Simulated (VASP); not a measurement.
Input of a VASP 6.6.1 run:

Contents of INCAR:

```
SYSTEM = La
PREC = Accurate
ENCUT = 520
EDIFF = 1E-6
ISMEAR = 0
SIGMA = 0.1
LREAL = .False.
LASPH = .True.
NELM = 100
ALGO = Fast
ISIF = 2
LWAVE = .False.
LCHARG = .False.
GGA = PE
NBANDS = 24
```

Contents of KPOINTS:

```
Automatic mesh
0
Gamma
  4 4 4
  0 0 0
```

Contents of POSCAR:

```
La
1.0
   -3.1091610138      3.1091610138      3.1091610138
    3.1091610138     -3.1091610138      3.1091610138
    3.1091610138      3.1091610138     -3.1091610138
La
3
Direct
    0.0000000000      0.5000000000      0.5000000000
    0.5000000000      0.0000000000      0.5000000000
    0.5000000000      0.5000000000      0.0000000000
```

Potentials or basis: VASP PAW PBE potentials, release 64 (La).

The run is started by

```bash
$ cat potpaw_PBE.64/La/POTCAR > POTCAR
$ mpirun -np 1 vasp_std > vasp.out
```

(1) Predict the band gap on the k mesh.

(2) What does it give for the pressure?

Answers

(1) zero (an odd number of electrons rules out a gap without spin polarisation).

(2) 0.0 GPa.

Caveat: spin-orbit coupling is left out, which moves the levels of the heavy elements.

The PBE single point behind this (3 atoms in its input) needed 87 s (wall time) on one MPI rank of Intel Xeon 6975P-C (Granite Rapids). The host was shared, so the time is rough.
